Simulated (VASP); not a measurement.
Write the native input for VASP 6.6.1 that does the following.

```
Task                   : relaxation of cell and atoms
Functional             : PBE
Potentials or basis    : VASP PAW PBE potentials, release 64 (Cs_sv, Be)
Cutoff                 : 600 eV
k mesh                 : 6 × 6 × 4
Occupations            : gaussian, width 0.1 eV
Spin                   : no spin polarisation
Dipole correction      : no
Further INCAR settings : ALGO = Normal; EDIFF = 1e-07; IBRION = 2; EDIFFG = -0.04; NSW = 90; ISIF = 3
```

The structure of CsBe2 lies in POSCAR:

```
CsBe2
1.0
    3.9861764850      0.0000000000      0.0000000000
   -1.9930882425      3.4521301000      0.0000000000
    0.0000000000      0.0000000000      5.7812467401
Cs Be
1 2
Direct
    0.0000000000      0.0000000000      0.5000000000
    0.3333333333      0.6666666667      0.0000000000
    0.6666666667      0.3333333333      0.0000000000
```

The cell was generated, and may not be a known phase.

These files were run (other wordings do the same):

INCAR

```
SYSTEM = CsBe2
  PREC = Accurate
  ENCUT = 600
  EDIFF = 1E-7
  ISMEAR = 0
  SIGMA = 0.1
  LREAL = .FALSE.
  LASPH = .TRUE.
  NELM = 120
  ALGO = Normal
  ISIF = 3
  LWAVE = .FALSE.
  LCHARG = .FALSE.
  GGA = PE
  IBRION = 2
  NSW = 90
  EDIFFG = -0.04
  GGA_COMPAT = .FALSE.
  NELMIN = 4
```

KPOINTS

```
regular mesh
0
G
  6 6 4
  0 0 0
```

Potentials or basis: VASP PAW PBE potentials, release 64 (Cs_sv, Be).

Run with:

```bash
$ cat potpaw_PBE.64/Cs_sv/POTCAR potpaw_PBE.64/Be/POTCAR > POTCAR
$ mpirun -np 1 vasp_std > vasp.out
```

Results of the run:

```json
{
 "Relaxed volume": "26.62 Å³/atom",
 "Relaxed cell": "a = 3.999 Å, b = 3.999 Å, c = 5.767 Å, α = 90.00°, β = 90.00°, γ = 120.00°",
 "Space group after relaxing (to 0.1 Å)": "P6/mmm (No. 191)",
 "Energy gained by relaxing": "0.4 meV/atom",
 "Ionic steps": "2",
 "Pressure after relaxing": "0.1 GPa",
 "Band gap on the k mesh": "zero (an odd number of electrons rules out a gap without spin polarisation)"
}
```

Caveat: spin-orbit coupling is left out, which moves the levels of the heavy elements.

Run time: 29 s on 1 thread of Intel(R) Xeon(R) Processor (Emerald Rapids) (shared host), peak memory 0.23 GiB.
